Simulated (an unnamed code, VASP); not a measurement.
**Two plane-wave programs on Cd4O3**

INCAR

```
SYSTEM = Cd4O3
  ALGO = Normal
  EDIFF = 1E-6
  ENCUT = 600
  GGA = PE
  GGA_COMPAT = .False.
  ISIF = 2
  ISMEAR = 0
  ISPIN = 2
  LASPH = .True.
  LCHARG = .True.
  LELF = .True.
  LORBIT = 11
  LREAL = .False.
  LVHAR = .True.
  LWAVE = .False.
  MAGMOM = 0 0 0 0 1 1 1
  NBANDS = 46
  NELM = 200
  PREC = Accurate
  SIGMA = 0.1
```

KPOINTS

```
k-points
0
Gamma
  6 6 2
  0 0 0
```

File POSCAR:

```
Cd4O3
1.0
    3.2793568268      0.0000000000      0.0000000000
   -1.6396784134      2.8400063201      0.0000000000
    0.0000000000      0.0000000000     11.1779166947
Cd O
4 3
Direct
    0.3333333333      0.6666666667      0.3715077096
    0.6666666667      0.3333333333      0.6284922904
    0.6666666667      0.3333333333      0.8950470073
    0.3333333333      0.6666666667      0.1049529927
    0.0000000000      0.0000000000      0.2363323524
    0.0000000000      0.0000000000      0.7636676476
    0.0000000000      0.0000000000      0.5000000000
```

Input for the unnamed code:

```yaml
crystal:
  lattice:
    - [3.2793568268, 0.0, 0.0]
    - [-1.6396784134, 2.8400063201, 0.0]
    - [0.0, 0.0, 11.1779166947]
  atoms:
    - { symbol: Cd, position: [0.3333333333, 0.6666666667, 0.3715077096] }
    - { symbol: Cd, position: [0.6666666667, 0.3333333333, 0.6284922904] }
    - { symbol: Cd, position: [0.6666666667, 0.3333333333, 0.8950470073] }
    - { symbol: Cd, position: [0.3333333333, 0.6666666667, 0.1049529927] }
    - { symbol: O, position: [0.0, 0.0, 0.2363323524], spin: 1.0 }
    - { symbol: O, position: [0.0, 0.0, 0.7636676476], spin: 1.0 }
    - { symbol: O, position: [0.0, 0.0, 0.5], spin: 1.0 }
basis:
  ecutwfc: 420
kpoints:
  mp_grid: { grid: [6, 6, 2] }
hamiltonian:
  xc: pbe
scf:
  occupations: { method: gaussian, width: 0.1 }
  lower_state_search: "off"
output:
  forces: true
  stress: true
  eigenvalues: true
  populations: true
magnetization:
  spin_polarized: true
```

Change from the starting cell: species swapped into the Nb3S4 type (P-3m1, No. 164).

Alike in both runs: task single point; functional PBE; k mesh 6 × 6 × 2; occupations gaussian, width 0.1 eV; collinear spin.

|  | VASP | unnamed code |
| --- | --- | --- |
| version | VASP 6.6.1 | unnamed code |
| potentials or method | VASP PAW PBE potentials, release 64 (Cd, O) | scalar-relativistic, plane waves, PAW |
| plane-wave cutoff (eV) | 600 | 420 |
| valence electrons in the cell | 66 | 98 |

```csv
,VASP,unnamed code,unnamed code less VASP
gap on the k mesh at the Fermi level (eV),none,none,-
pressure (GPa),1.3,0.5,-0.78
"traceless stress, the component that is largest in VASP (GPa)",-0.04,-0.16,-0.123
rms of the force components (eV/Å),0.021,0.023,+0.0016
net moment per atom (μB),0.00,0.00,0.000
```

Atom by atom the forces differ by 0.015 eV/Å (rms over components). A gap of «none» marks a metal or a gap that the smearing closes. VASP's potentials hold 66 valence electrons a cell and the unnamed code's 98, so a difference there can come from the potentials and not from the codes. The unnamed code's warnings: seeded moment not kept.

The k mesh is coarse, so the values compare programs but aren't converged.

Time and hardware:

- unnamed code: 14 s of wall time on 1 thread of an Arm Neoverse V2, started by `dft run input.yaml --threads 1 --pin off --max-ram 2560MiB --backend cpu --events-out ev --progress --plain --runs-dir out`.

Each run was timed once on a shared host, so it is rough. A time includes anything else that the run computed. The unnamed code was a development build.
